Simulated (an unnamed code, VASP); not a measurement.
# Two plane-wave programs on Al3BN2

```xyz
6
Lattice="3.1152 0.0000 0.0000 -1.5576 2.6978 0.0000 0.0000 0.0000 7.9520" Properties=species:S:1:pos:R:3 pbc="T T T"
Al    0.0000    1.7985    5.2881
Al    1.5576    0.8993    2.6639
Al    0.0000    0.0000    0.0000
B     0.0000    0.0000    3.9760
N     0.0000    1.7985    1.3097
N     1.5576    0.8993    6.6423
```

Change from the starting cell: species swapped into the NaFe2O3 type (P-3m1, No. 164).

Alike in both runs: task single point; functional PBE; k mesh 6 × 6 × 2; occupations gaussian, width 0.1 eV; no spin polarisation.

|  | VASP | unnamed code |
| --- | --- | --- |
| version | VASP 6.6.1 | unnamed code |
| potentials or method | VASP PAW PBE potentials, release 64 (Al, B, N) | scalar-relativistic, plane waves, PAW |
| plane-wave cutoff (eV) | 520 | 420 |
| valence electrons in the cell | 22 | 22 |

The unnamed code gave:

| Item | Value |
| --- | --- |
| gap on the k mesh at the Fermi level (eV) | none |
| pressure (GPa) | -22.5 |
| traceless stress, the component that is largest in VASP (GPa) | -0.05 |
| rms of the force components (eV/Å) | 1.011 |

Q: Estimate VASP's values.

A: gap on the k mesh at the Fermi level (eV): none; pressure (GPa): -22.6; traceless stress, the component that is largest in VASP (GPa): -0.07; rms of the force components (eV/Å): 1.009.

Atom by atom the forces differ by 0.002 eV/Å (rms over components). A gap of «none» marks a metal or a gap that the smearing closes. With one functional, cell and mesh, what is left measures potentials, basis and numerics.

The k mesh is coarse, so the values compare programs but aren't converged.

Run times:

|  | VASP | unnamed code |
| --- | --- | --- |
| wall time | not given | 1.6 s |
| run on | 1 core | 1 thread |
| processor | Intel Xeon 6975P-C (Granite Rapids) | Intel Xeon at 2.7 GHz |
| launch command | `mpirun -np 1 vasp_std > vasp.out` | `dft run input.yaml --threads 1 --pin off --max-ram 2560MiB --backend cpu --events-out ev --progress --plain --runs-dir out` |

Each time is that of a single run on a host shared with other jobs, which can slow it. A time includes anything else that the run computed. The unnamed code was a development build.
